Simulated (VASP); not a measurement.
# Fe (Fd-3m) in VASP: a series of runs

Fe is run at these levels: PBE; tasks: relaxation of cell and atoms, single point.

Program: VASP 6.6.1. These are calculated values, not measurements. Logs are shortened: lines on timing, memory, paths and dates and some standing lists are left out, and cuts for length are marked.

**1. The cell of the first run**

The structure is cubic, space group Fd-3m (No. 227). The conventional cell has a = 5.029 Å, b = 5.029 Å, c = 5.029 Å, α = 90.00°, β = 90.00°, γ = 90.00°. Fe (site symmetry -43m) has 4 Fe at 2.18 Å within 2.9 Å.

**2. Relaxation of cell and atoms, PBE**

File INCAR:

```
  ALGO = Normal
  EDIFF = 1E-6
  EDIFFG = -0.01
  ENCUT = 600
  GGA = PE
  IBRION = 2
  ISIF = 3
  ISMEAR = -1
  LASPH = True
  LCHARG = False
  LREAL = False
  LWAVE = False
  NELM = 60
  NSW = 80
  PREC = Accurate
  SIGMA = 0.1
```

File KPOINTS:

```
k-points
0
Gamma
  11 11 11
```

File POSCAR:

```
Fe
1.0
    0.0000000000      2.5145090540      2.5145090540
    2.5145090540      0.0000000000      2.5145090540
    2.5145090540      2.5145090540      0.0000000000
Fe
2
Direct
    0.1250000000      0.1250000000      0.1250000000
    0.8750000000      0.8750000000      0.8750000000
```

Potentials or basis: VASP PAW PBE potentials, release 64 (Fe).

On the command line:

```console
$ cat potpaw_PBE.64/Fe/POTCAR > POTCAR
$ mpirun -np 1 vasp_std > vasp.out
```

OUTCAR:

```text
EDIFF = 1E-6
   EDIFFG = -0.01
   ENCUT = 600
   GGA = PE
   IBRION = 2
   ISIF = 3
   ISMEAR = -1
   LASPH = True
   LREAL = False
   NELM = 60
   NSW = 80
   PREC = Accurate

 ion  position               nearest neighbor table
   1  0.125  0.125  0.125-   2 2.18   2 2.18   2 2.18   2 2.18
   2  0.875  0.875  0.875-   1 2.18   1 2.18   1 2.18   1 2.18

  LATTYP: Found a face centered cubic cell.
 ALAT       =     5.0290181080

  Lattice vectors:

 A1 = (   0.0000000000,   2.5145090540,   2.5145090540)
 A2 = (   2.5145090540,   0.0000000000,   2.5145090540)
 A3 = (   2.5145090540,   2.5145090540,   0.0000000000)

Analysis of symmetry for initial positions (statically):
=====================================================================
 Subroutine PRICEL returns:
 Original cell was already a primitive cell.

 Routine SETGRP: Setting up the symmetry group for a
 face centered cubic supercell.

 Subroutine GETGRP returns: Found 48 space group operations
 (whereof 12 operations were pure point group operations)
 out of a pool of 48 trial point group operations.

The static configuration has the point symmetry D_3d.
 The point group associated with its full space group is O_h .

Analysis of symmetry for dynamics (positions and initial velocities):
=====================================================================
 Subroutine PRICEL returns:
 Original cell was already a primitive cell.

 Routine SETGRP: Setting up the symmetry group for a
 face centered cubic supercell.

 Subroutine GETGRP returns: Found 48 space group operations
 (whereof 12 operations were pure point group operations)
 out of a pool of 48 trial point group operations.

The dynamic configuration has the point symmetry D_3d.
 The point group associated with its full space group is O_h .

 Subroutine INISYM returns: Found 48 space group operations
 (whereof 12 operations are pure point group operations),
 and found     1 'primitive' translations

----------------------------------------------------------------------------------------

                                     Primitive cell

  volume of cell :      31.7973

  direct lattice vectors                    reciprocal lattice vectors
     0.000000000  2.514509054  2.514509054    -0.198845973  0.198845973  0.198845973
     2.514509054  0.000000000  2.514509054     0.198845973 -0.198845973  0.198845973
     2.514509054  2.514509054  0.000000000     0.198845973  0.198845973 -0.198845973

  length of vectors
     3.556052807  3.556052807  3.556052807     0.344411328  0.344411328  0.344411328

  position of ions in fractional coordinates (direct lattice)
     0.125000000  0.125000000  0.125000000
     0.875000000  0.875000000  0.875000000

  ion indices of the primitive-cell ions
   primitive index   ion index
                 1           1
                 2           2

----------------------------------------------------------------------------------------

 KPOINTS: k-points

Automatic generation of k-mesh.
 Grid dimensions read from file:
 generate k-points for:   11   11   11

 Generating k-lattice:

  Cartesian coordinates                     Fractional coordinates (reciprocal lattice)
    -0.018076907  0.018076907  0.018076907     0.090909091  0.000000000  0.000000000
     0.018076907 -0.018076907  0.018076907     0.000000000  0.090909091  0.000000000
     0.018076907  0.018076907 -0.018076907     0.000000000  0.000000000  0.090909091

  Length of vectors
     0.031310121  0.031310121  0.031310121

  Shift w.r.t. Gamma in fractional coordinates (k-lattice)
     0.000000000  0.000000000  0.000000000

 Subroutine IBZKPT returns following result:
 ===========================================

 Found     56 irreducible k-points:

 Following reciprocal coordinates:
            Coordinates               Weight
  0.000000  0.000000  0.000000      1.000000
  0.090909  0.000000  0.000000      8.000000
  0.181818  0.000000  0.000000      8.000000
  0.272727  0.000000  0.000000      8.000000
  0.363636  0.000000  0.000000      8.000000
  0.454545  0.000000  0.000000      8.000000
[... 16 lines left out ...]
 -0.272727  0.181818  0.000000     24.000000
 -0.181818  0.181818  0.000000     12.000000
 [... further k-points ...]
   k-points           NKPTS =     56   k-points in BZ     NKDIM =     56   number of bands    NBANDS=     12
   number of dos      NEDOS =    301   number of ions     NIONS =      2
   total plane-waves  NPLWV =  21952
   dimension x,y,z NGX =    28 NGY =   28 NGZ =   28
   dimension x,y,z NGXF=    56 NGYF=   56 NGZF=   56
   ions per type =               2
   NGX,Y,Z   is equivalent  to a cutoff of  13.09, 13.09, 13.09 a.u.
   NGXF,Y,Z  is equivalent  to a cutoff of  26.18, 26.18, 26.18 a.u.
 SYSTEM =  unknown system
   PREC   = accura    normal or accurate (medium, high low for compatibility)
   ISTART =      0    job   : 0-new  1-cont  2-samecut
   ICHARG =      2    charge: 1-file 2-atom 10-const
   ISPIN  =      1    spin polarized calculation?
   LNONCOLLINEAR =      F non collinear calculations
   LSORBIT =      F    spin-orbit coupling
   LASPH  =      T    aspherical Exc in radial PAW
   ENCUT  =  600.0 eV  44.10 Ry    6.64 a.u.   7.10  7.10  7.10*2*pi/ulx,y,z
   NELM   =     60;   NELMIN=  2; NELMDL= -5     # of ELM steps
   EDIFF  = 0.1E-05   stopping-criterion for ELM
   LREAL  =      F    real-space projection
   EDIFFG = -.1E-01   stopping-criterion for IOM
   NSW    =     80    number of steps for IOM
   IBRION =      2    ionic relax: 0-MD 1-quasi-New 2-CG
   NFREE  =      1    steps in history (QN), initial steepest desc. (CG)
   ISIF   =      3    stress and relaxation
   ISYM   =      2    0-nonsym 1-usesym 2-fastsym
   POTIM  = 0.5000    time-step for ionic-motion
   TEBEG  =    0.0;   TEEND  =   0.0 temperature during run
   PSTRESS=    0.0 pullay stress
   NELECT =      16.0000    total number of electrons
   NUPDOWN=      -1.0000    fix difference up-down
   EMIN   =  10.00;   EMAX   =-10.00  energy-range for DOS
   EFERMI =   0.00;   METHOD = LEGACY
   ISMEAR =    -1;   SIGMA  =   0.10  broadening in eV -4-tet -1-fermi 0-gaus
   EFERMI_NEDOS =   21; number of points for ismear=-14 and -15
   IALGO  =     38    algorithm
   IMIX   =      4    mixing-type and parameters
     AMIX     =   0.40;   BMIX     =  1.00
     AMIX_MAG =   1.60;   BMIX_MAG =  1.00
  volume/ion in A,a.u.               =      15.90       107.29
  Fermi-wavevector in a.u.,A,eV,Ry     =   1.302122  2.460653 23.068968  1.695521
  Thomas-Fermi vector in A             =   2.433211
   LORBIT       =      0    0 simple, 1 ext, 2 COOP (PROOUT), +10 PAW based schemes
   GGA     = PE    functional components
   LHFCALC =     F    Hartree Fock is set to
   AEXX    =    0.0000 exact exchange contribution
   IVDW    =     0    specifies the selected vdW correction
   LEPSILON=     F    determine dielectric tensor
   LRPA    =     F    only Hartree local field effects (RPA)
 conjugate gradient relaxation of ions
 non-spin polarized calculation
  energy-cutoff  :      600.00
  volume of cell :       31.80
 maximum number of plane-waves:      1071
   NGX = 15   NGY = 15   NGZ = 15

--------------------------------------- Ionic step        1  -------------------------------------------

 number of electron      16.0000002 magnetization

 Free energy of the ion-electron system (eV)
  ---------------------------------------------------
  ext. energy  EPLUGINS =         0.00000000
  ---------------------------------------------------
  free energy    TOTEN  =       -13.90301897 eV

  energy without entropy =      -13.80829483  energy(sigma->0) =      -13.85565690

 E-fermi :   2.8469     XC(G=0): -11.0382

 val. band max:        2.8458904891   @ k =   0.2727   0.1818   0.0000
 cond. band min:       2.8533043230   @ k =  -0.4545   0.0909   0.0000
 fundamental gap:      0.0074138339
 Fermi energy:         2.8469276372

 k-point     1 :       0.0000    0.0000    0.0000
  band No.  band energies     occupation
      1      -3.3747      2.00000
      2       0.4403      2.00000
      3       0.4403      2.00000
      4       0.6483      2.00000
      5       0.6483      2.00000
      6       0.6483      2.00000
      7       2.4907      1.94484
      8       2.4907      1.94484
      9       2.4907      1.94484
     10       3.9009      0.00005
     11       3.9009      0.00005
     12      16.1676      0.00000
[... 331 lines left out ...]
 k-point    24 :      -0.1818    0.1818    0.0000
  band No.  band energies     occupation
      1      -1.8034      2.00000
      2       0.0887      2.00000
      3       0.4613      2.00000
      4       0.6322      2.00000
      5       0.9067      2.00000
      6       1.3127      2.00000
      7       1.9266      1.99980
      8       2.2415      1.99532
      9       2.9772      0.42730
     10       3.5521      0.00173
     11       4.0405      0.00001
     12       9.5904      0.00000

 [... further k-points ...]
[... 5 lines left out ...]
  --------------------------------------------------------------------------------------
  -------------------------------------------------------------------------------------
  Total       -2.4624903     -2.4624903     -2.4624903      0.0000000     -0.0000000      0.0000000
  in kB     -124.0782038   -124.0782038   -124.0782038      0.0000000     -0.0000000      0.0000000
  external PRESSURE =    -124.0782038 kB  Pullay stress =       0.0000000 kB
[... 165 lines left out ...]
  energy  without entropy=      -13.9517294638  energy(sigma->0) =      -13.99357391

--------------------------------------- Ionic step        6  -------------------------------------------

 number of electron      16.0000009 magnetization

 Free energy of the ion-electron system (eV)
  ---------------------------------------------------
  ext. energy  EPLUGINS =         0.00000000
  ---------------------------------------------------
  free energy    TOTEN  =       -14.03542861 eV

  energy without entropy =      -13.95181948  energy(sigma->0) =      -13.99362404

 E-fermi :   3.6787     XC(G=0): -11.5593

 val. band max:        3.6772285197   @ k =   0.2727   0.1818   0.0000
 cond. band min:       3.6819355246   @ k =   0.4545   0.3636   0.0909
 fundamental gap:      0.0047070049
 Fermi energy:         3.6787443312

 k-point     1 :       0.0000    0.0000    0.0000
  band No.  band energies     occupation
      1      -3.0211      2.00000
      2       0.9015      2.00000
      3       0.9015      2.00000
      4       1.2103      2.00000
      5       1.2103      2.00000
      6       1.2103      2.00000
      7       3.2746      1.96547
      8       3.2746      1.96547
      9       3.2746      1.96547
     10       4.9176      0.00001
     11       4.9176      0.00001
     12      18.0424      0.00000
[... 331 lines left out ...]
 k-point    24 :      -0.1818    0.1818    0.0000
  band No.  band energies     occupation
      1      -1.3356      2.00000
      2       0.5065      2.00000
      3       0.9354      2.00000
      4       1.1906      2.00000
      5       1.4994      2.00000
      6       1.9623      2.00000
      7       2.6280      1.99995
      8       2.9831      1.99810
      9       3.8189      0.39512
     10       4.5049      0.00052
     11       5.0785      0.00000
     12      11.0454      0.00000

 [... further k-points ...]
[... 5 lines left out ...]
  --------------------------------------------------------------------------------------
  -------------------------------------------------------------------------------------
  Total        0.0005584      0.0005584      0.0005584      0.0000000      0.0000000      0.0000000
  in kB        0.0311888      0.0311888      0.0311888      0.0000000      0.0000000      0.0000000
  external PRESSURE =       0.0311888 kB  Pullay stress =       0.0000000 kB
[... 17 lines left out ...]
  FREE ENERGIE OF THE ION-ELECTRON SYSTEM (eV)
  ---------------------------------------------------
  free  energy   TOTEN  =       -14.0354286090 eV

  energy  without entropy=      -13.9518194752  energy(sigma->0) =      -13.99362404

 reached required accuracy - stopping structural energy minimisation
```

Run time: 93 s. Hardware: 1 thread of Intel Xeon 6975P-C, shared host; peak memory 0.18 GiB.

What came out:

```
Free energy                            : -14.0354 eV
Relaxed volume                         : 14.34 Å³/atom
Relaxed cell                           : a = 3.436 Å, b = 3.436 Å, c = 3.436 Å, α = 60.00°, β = 60.00°, γ = 60.00°
Space group after relaxing (to 0.05 Å) : Fd-3m (No. 227)
Energy gained by relaxing              : 66.2 meV/atom
Ionic steps                            : 6
Pressure after relaxing                : 0.0 GPa
Band gap on the k mesh                 : zero (band 8 reaches 3.93 eV, above the bottom of band 9 at 3.26 eV)
```

The path:
```csv
step,energy change (eV),largest force (eV/Å),pressure (GPa),volume (Å³)
1,0.0000,0.0000,-12.41,31.80
2,-0.0384,0.0000,14.55,26.46
3,-0.1324,0.0000,-0.16,28.72
4,-0.1324,0.0000,0.16,28.66
5,-0.1324,0.0000,-0.12,28.71
6,-0.1324,0.0000,0.00,28.69
```

Final structure:
```
CELL_PARAMETERS angstrom
0.00000 2.42966 2.42966
2.42966 0.00000 2.42966
2.42966 2.42966 0.00000
ATOMIC_POSITIONS crystal
Fe 0.12500 0.12500 0.12500
Fe 0.87500 0.87500 0.87500
```

Levels at points of the mesh, in eV from the Fermi level:
| k point | band 4 | band 5 | band 6 | band 7 | band 8 | band 9 | band 10 | band 11 | band 12 |
| --- | --- | --- | --- | --- | --- | --- | --- | --- | --- |
| (0.00, 0.00, 0.00) | -2.47 | -2.47 | -2.47 | -0.40 | -0.40 | -0.40 | 1.24 | 1.24 | 14.36 |

Caveat: the run has no spin polarisation. Spin polarisation is off, so any magnetic state and its effect on volume and gap are missing.

[end of part 1 of 2]
